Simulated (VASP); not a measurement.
RbTl2N:

```xyz
8
Lattice="3.8591 0.0000 0.0000 -1.9295 3.3421 0.0000 0.0000 0.0000 15.0573" Properties=species:S:1:pos:R:3 pbc="T T T"
Rb    1.9295    1.1140   11.2930
Rb    0.0000    2.2280    3.7643
Tl    1.9295    1.1140    1.2888
Tl    0.0000    2.2280   13.7686
Tl    0.0000    2.2280    8.8174
Tl    1.9295    1.1140    6.2399
N     0.0000    0.0000    7.5287
N     0.0000    0.0000    0.0000
```

The cell was generated, and may not be a known phase.

| Item | Value |
| --- | --- |
| Program | VASP 6.6.1 |
| Task | relaxation of cell and atoms |
| Functional | PBE |
| Potentials or basis | VASP PAW PBE potentials, release 64 (Rb_sv, Tl_d, N_h) |
| Cutoff | 1330 eV |
| k mesh | 4 × 4 × 1 |
| Occupations | gaussian, width 0.15 eV |
| Spin | no spin polarisation |

At the start: pressure 4.8 GPa; volume 24.27 Å³/atom.

Question: Where does the relaxation end?

Answer: Over 8 steps the energy falls by 93.9 meV/atom and the volume is 27.94 Å³/atom (+15.1 %); space group P6_3/mmc (No. 194, to 0.1 Å) before and after.

The path:
| step | energy change (eV) | largest force (eV/Å) | pressure (GPa) | volume (Å³) |
| --- | --- | --- | --- | --- |
| 1 | 0.0000 | 0.7641 | 4.76 | 194.20 |
| 2 | -0.4787 | 0.7237 | 0.11 | 215.10 |
| 3 | -0.5122 | 0.7239 | -1.16 | 223.85 |
| 4 | -0.6570 | 0.3534 | -0.63 | 222.48 |
| 5 | -0.7212 | 0.0763 | 0.09 | 220.96 |
| 6 | -0.7221 | 0.1461 | 0.21 | 220.72 |
| 7 | -0.7423 | 0.1052 | -0.05 | 221.98 |
| 8 | -0.7511 | 0.0452 | -0.37 | 223.54 |

Final structure:
```cif
data_structure
_symmetry_space_group_name_H-M 'P 1'
_symmetry_Int_Tables_number 1
_cell_length_a 3.8654
_cell_length_b 3.8654
_cell_length_c 17.2755
_cell_angle_alpha 90.000
_cell_angle_beta 90.000
_cell_angle_gamma 120.000
_cell_volume 223.54
loop_
_atom_site_label
_atom_site_type_symbol
_atom_site_fract_x
_atom_site_fract_y
_atom_site_fract_z
_atom_site_occupancy
Rb1 Rb 0.66667 0.33333 0.75000 1
Rb2 Rb 0.33333 0.66667 0.25000 1
Tl1 Tl 0.66667 0.33333 0.07573 1
Tl2 Tl 0.33333 0.66667 0.92427 1
Tl3 Tl 0.33333 0.66667 0.57573 1
Tl4 Tl 0.66667 0.33333 0.42427 1
N1 N 0.00000 0.00000 0.50000 1
N2 N 0.00000 0.00000 0.00000 1
```

Caveat: the k points lie up to 0.47 Å⁻¹ apart in the final cell; the volume moved by over 15 % at a fixed basis, so the end points are rough; the relaxation stopped at a loose force limit of 0.08 eV/Å, so its end isn't a converged minimum.

Cost: the PBE cell relaxation behind this (8 atoms in its input) took 20 min on one MPI rank of Intel Xeon Platinum 8559C (Emerald Rapids). Launch command: `mpirun -np 1 vasp_std > vasp.out`. The host was shared with other jobs.
